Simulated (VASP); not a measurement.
A run of VASP 6.6.1:

The input INCAR:

```
ALGO = Normal ; EDIFF = 1E-6
ENCUT = 520 ; GGA = RE
GGA_COMPAT = False ; ISIF = 2
ISMEAR = 0 ; IVDW = 12
LASPH = True ; LCHARG = True
LELF = True ; LREAL = Auto
LVHAR = True ; LWAVE = False
NBANDS = 357 ; NELM = 120
NELMDL = -8 ; PREC = Accurate
SIGMA = 0.03
```

File KPOINTS:

```
k-points
0
Gamma
  1 1 1
```

The input POSCAR:

```
Hf27BCl3O54
1.0
   10.7763073453      0.0000000000      0.0000000000
    5.3881536726      9.3325559200      0.0000000000
    0.0000000000      0.0000000000     22.8323484187
Hf O Cl B
27 54 3 1
Direct
    0.1111111100      0.1111111100      0.1416076300
    0.4444444400      0.1111111100      0.1416076300
    0.7777777800      0.1111111100      0.1416076300
    0.1111111100      0.4444444400      0.1416076300
    0.4444444400      0.4444444400      0.1416076300
    0.7777777800      0.4444444400      0.1416076300
    0.1111111100      0.7777777800      0.1416076300
    0.4444444400      0.7777777800      0.1416076300
    0.7777777800      0.7777777800      0.1416076300
    0.8853730000      0.2238357000      0.2676663400
    0.2225527400      0.2221187400      0.2668358000
    0.5572143800      0.2242046800      0.2680788000
    0.8897587200      0.5516248700      0.2677734400
    0.2261705200      0.5557518700      0.2691272600
    0.5528736300      0.5527338400      0.2695695700
    0.8900125500      0.8885650800      0.2680818000
    0.2225500200      0.8888180700      0.2664593400
    0.5542895000      0.8888889000      0.2677958500
   -0.0052169600      0.0031099500      0.3948283800
    0.3380584800     -0.0000633000      0.3934405900
    0.6648818900      0.0059380900      0.3922321300
   -0.0007350000      0.3328348900      0.3940189800
    0.3271349900      0.3270861600      0.3946981200
    0.6732837100      0.3269301500      0.4019417000
    0.0014199800      0.6671327300      0.3945349900
    0.3218563200      0.6882691400      0.3976477500
    0.6747719000      0.6709409400      0.3974486400
    0.1071233000      0.1145773300      0.4274759100
    0.4444603100      0.1058307000      0.4271275200
    0.7818732100      0.0997831800      0.4301287800
    0.1086811000      0.4424076400      0.4272333000
    0.4579414000      0.3705606400      0.4511794600
    0.7833973400      0.4524478200      0.4243599300
    0.0965894600      0.7891539500      0.4270124900
    0.4513924600      0.7839639200      0.4249505100
    0.7814488200      0.7711303900      0.4318258200
    0.8888888900      0.2222222200      0.1737214900
    0.2222222200      0.2222222200      0.1737214900
    0.5555555600      0.2222222200      0.1737214900
    0.8888888900      0.5555555600      0.1737214900
    0.2222222200      0.5555555600      0.1737214900
    0.5555555600      0.5555555600      0.1737214900
    0.8888888900      0.8888888900      0.1737214900
    0.2222222200      0.8888888900      0.1737214900
    0.5555555600      0.8888888900      0.1737214900
   -0.0005170500      0.0006327300      0.3015016300
    0.3351059800     -0.0029416200      0.3009084000
    0.6639222400      0.0067417600      0.2976105200
   -0.0021533700      0.3302893700      0.3017647400
    0.3312767600      0.3346515400      0.3000673600
    0.6686110600      0.3354888300      0.2973007300
    0.0153365300      0.6638980300      0.3019515400
    0.3315520400      0.6720444200      0.2987781200
    0.6559317800      0.6575761000      0.3059068400
    0.1116791200      0.1112494800      0.2353494000
    0.4420719700      0.1105352400      0.2355828100
    0.7804249000      0.1097855400      0.2350634100
    0.1084055600      0.4437701900      0.2361208500
    0.4430818900      0.4446576800      0.2353077600
    0.7798485700      0.4466302200      0.2349216100
    0.1101342400      0.7805251300      0.2345240600
    0.4453364200      0.7792299000      0.2345508600
    0.7786629600      0.7724585700      0.2393488500
    0.8792825300      0.2241675300      0.3644340100
    0.2226484500      0.2203586500      0.3614059000
    0.5577564400      0.2266216800      0.3618062900
    0.8909643200      0.5637394500      0.3590980500
    0.2426695300      0.5489147000      0.3695985800
    0.5304192700      0.5325719000      0.3728569000
    0.8804390400      0.8868691900      0.3603864200
    0.2208654600      0.8907015000      0.3634729500
    0.5651786300      0.8895417800      0.3602964600
    0.0000000000      0.0000000000      0.1094937700
    0.3333333300      0.0000000000      0.1094937700
    0.6666666700      0.0000000000      0.1094937700
    0.0000000000      0.3333333300      0.1094937700
    0.3333333300      0.3333333300      0.1094937700
    0.6666666700      0.3333333300      0.1094937700
    0.0000000000      0.6666666700      0.1094937700
    0.3333333300      0.6666666700      0.1094937700
    0.6666666700      0.6666666700      0.1094937700
    0.3489666500      0.6255138400      0.5108188800
    0.6574372800      0.3654326700      0.5209163800
    0.3960651900      0.3443657000      0.5660988800
    0.4620164300      0.4107383700      0.5081845400
```

Potentials or basis: VASP PAW PBE potentials, release 64 (Hf_pv, O, Cl, B).

Launch:

```sh
$ cat potpaw_PBE.64/Hf_pv/POTCAR potpaw_PBE.64/O/POTCAR potpaw_PBE.64/Cl/POTCAR potpaw_PBE.64/B/POTCAR > POTCAR
$ mpirun -np 1 vasp_gam > vasp.out
```

Hardware: 1 thread of Intel(R) Xeon(R) Platinum 8375C CPU @ 2.90GHz (Ice Lake), with other jobs on the host.

How long does it take, and how much memory?

Run time: 51 min on 1 thread of Intel(R) Xeon(R) Platinum 8375C CPU @ 2.90GHz (Ice Lake) (shared host), peak memory 1.9 GiB. Counts: scf iterations 33, k points 1.
